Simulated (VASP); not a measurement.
Crystal: Fe.

```
CELL_PARAMETERS angstrom
0.00000 2.40397 2.40397
2.40397 0.00000 2.40397
2.40397 2.40397 0.00000
ATOMIC_POSITIONS crystal
Fe 0.12500 0.12500 0.12500
Fe 0.87500 0.87500 0.87500
```

This cell differs from its parent crystal: volume scaled by 0.92.

Base run:

```yaml
Program: VASP 6.6.1
Functional: BLYP
Potentials_or_basis: VASP PAW PBE potentials, release 64 (Fe_sv)
Cutoff: 600 eV
k_mesh: 12 × 12 × 12
Occupations: fermi-dirac, width 0.1 eV
Spin: no spin polarisation
```

Its results: band gap on the k mesh zero (band 16 reaches 9.83 eV, above the bottom of band 17 at 9.11 eV); pressure 11.5 GPa.

Q: The run is repeated on the same cell with these changes: potentials or basis from VASP PAW PBE potentials, release 64 (Fe_sv) to VASP PAW PBE potentials, release 64 (Fe); cutoff from 600 eV to 520 eV; further incar settings from ALGO = Normal; EDIFF = 1e-06; NBANDS = 23 to ALGO = Normal; EDIFF = 1e-06; NBANDS = 15; valence electrons from 32 to 16. What comes out?

A: Band gap on the k mesh zero (band 8 reaches 4.71 eV, above the bottom of band 9 at 3.99 eV); pressure 12.3 GPa.

Caveats: the PAW data sets were made with another functional, which shifts forces and pressure a little; the run has no spin polarisation.

Timing: of two timed runs behind this (BLYP single point; inputs of 2 atoms), the shorter took 36 s of wall time and the longer 71 s, on one MPI rank of AMD EPYC 9R45 (Zen 5) or Intel Xeon Platinum 8259CL (Skylake/Cascade Lake). Launch command: `mpirun -np 1 vasp_std > vasp.out`. The hosts were shared, so the times are rough.
